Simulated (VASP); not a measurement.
Set up this calculation in VASP 6.6.1, as the native input.

```
Task                   : single point
Functional             : PBEsol
Potentials or basis    : VASP PAW PBE potentials, release 64 (Ti_sv, O)
Cutoff                 : 600 eV
k mesh                 : 9 × 9 × 9
Occupations            : fermi-dirac, width 0.05 eV
Spin                   : no spin polarisation
Dipole correction      : no
Further INCAR settings : ALGO = Normal; EDIFF = 1e-06; NBANDS = 16
```

The structure of TiO lies in POSCAR:

```
TiO
1.0
    0.0000000000      2.1971283291      2.1971283291
    2.1971283291      0.0000000000      2.1971283291
    2.1971283291      2.1971283291      0.0000000000
Ti O
1 1
Direct
    0.0000000000      0.0000000000      0.0000000000
    0.2500000000      0.2500000000      0.2500000000
```

One way to write it, as run:

INCAR

```
PREC = Accurate
ENCUT = 600
EDIFF = 1E-6
ISMEAR = -1
SIGMA = 0.05
LREAL = F
LASPH = T
NELM = 120
ALGO = Normal
ISIF = 2
LWAVE = F
LCHARG = F
GGA = PS
NBANDS = 16
GGA_COMPAT = F
```

KPOINTS

```
Automatic mesh
0
Gamma
  9 9 9
```

Potentials or basis: VASP PAW PBE potentials, release 64 (Ti_sv, O).

Command:

```bash
$ cat potpaw_PBE.64/Ti_sv/POTCAR potpaw_PBE.64/O/POTCAR > POTCAR
$ mpirun -np 1 vasp_std > vasp.out
```

It gave:

```yaml
Pressure: 30.8 GPa
Band_gap_on_the_k_mesh: zero (bands 9 and 10 overlap by 0.66 eV)
```

Caveat: the cell stands under pressure; the PAW data sets were made with another functional, which shifts forces and pressure a little; semilocal functionals often make such compounds metallic where correlation or magnetic order opens a gap, which also shifts bond lengths.

Wall time 18 s on 1 thread of Intel Xeon 8481C, with other jobs on the host, peak memory 0.16 GiB.
